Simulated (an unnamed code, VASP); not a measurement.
One calculation of P, two programs

Contents of INCAR:

```
SYSTEM = P
  PREC = Accurate
  ENCUT = 600
  EDIFF = 1E-7
  ISMEAR = 0
  SIGMA = 0.1
  LREAL = .False.
  LASPH = .True.
  NELM = 100
  ALGO = Normal
  ISIF = 3
  LWAVE = .False.
  LCHARG = .False.
  GGA = PE
  IBRION = 2
  NSW = 90
  EDIFFG = -0.04
```

KPOINTS

```
Automatic mesh
0
Gamma
  4 4 4
  0 0 0
```

Contents of POSCAR:

```
P
1.0
    5.3394575200      0.0000000000      0.0000000000
    0.0000000000      5.3394575200      0.0000000000
    0.0000000000      0.0000000000      5.3394575200
P
8
Direct
    0.0573973200      0.0573973200      0.0573973200
    0.4426026800      0.9426026800      0.5573973200
    0.5573973200      0.4426026800      0.9426026800
    0.9426026800      0.5573973200      0.4426026800
    0.9426026800      0.9426026800      0.9426026800
    0.5573973200      0.0573973200      0.4426026800
    0.4426026800      0.5573973200      0.0573973200
    0.0573973200      0.4426026800      0.5573973200
```

Input for the unnamed code:

```yaml
crystal:
  lattice:
    - [5.33945752, 0.0, 0.0]
    - [0.0, 5.33945752, 0.0]
    - [0.0, 0.0, 5.33945752]
  atoms:
    - { symbol: P, position: [0.05739732, 0.05739732, 0.05739732] }
    - { symbol: P, position: [0.44260268, 0.94260268, 0.55739732] }
    - { symbol: P, position: [0.55739732, 0.44260268, 0.94260268] }
    - { symbol: P, position: [0.94260268, 0.55739732, 0.44260268] }
    - { symbol: P, position: [0.94260268, 0.94260268, 0.94260268] }
    - { symbol: P, position: [0.55739732, 0.05739732, 0.44260268] }
    - { symbol: P, position: [0.44260268, 0.55739732, 0.05739732] }
    - { symbol: P, position: [0.05739732, 0.44260268, 0.55739732] }
basis:
  ecutwfc: 420
kpoints:
  mp_grid: { grid: [4, 4, 4] }
hamiltonian:
  xc: pbe
scf:
  occupations: { method: gaussian, width: 0.1 }
  lower_state_search: "off"
output:
  forces: true
  stress: true
  eigenvalues: true
relax:
  adjacent_minimum: "off"
  f_tol: 0.04
  max_steps: 70
  cell: { stress_tol: 0.4 }
```

Alike in both runs: task relaxation of cell and atoms; functional PBE; k mesh 4 × 4 × 4; occupations gaussian, width 0.1 eV; no spin polarisation.

|  | VASP | unnamed code |
| --- | --- | --- |
| version | VASP 6.6.1 | unnamed code |
| potentials or method | VASP PAW PBE potentials, release 64 (P), cutoff 600 eV | scalar-relativistic, plane waves, PAW |
| valence electrons in the cell | 40 | 40 |

VASP gave:

| Property | Result |
| --- | --- |
| relaxed volume (Å³/atom) | 14.61 |
| relaxed cell length with the largest relative difference (Å) | 4.890 |

Q: What did the unnamed code give for the same quantities?

A: Relaxed volume (Å³/atom): 41.75; relaxed cell length with the largest relative difference (Å): 6.938.

One of these differences is far larger than is usual between the two programs; its cause wasn't traced.

Noted on VASP's run: the volume moved by over 15 %.

Run times:

|  | unnamed code | VASP |
| --- | --- | --- |
| wall time | 59 s | not given |
| run on | 1 thread | 1 core |
| processor | AMD EPYC 7R43 (Zen 3) | Intel Xeon Platinum 8375C (Ice Lake) |
| launch command | `dft run input.yaml --threads 1 --pin off --max-ram 2048MiB --backend cpu --events-out ev --progress --plain --runs-dir out` | `mpirun -np 1 vasp_std > vasp.out` |

Each run was timed once on a host shared with other jobs, which can slow it. The unnamed code's time covers its whole relaxation, of 12 steps. The unnamed code was a development build.
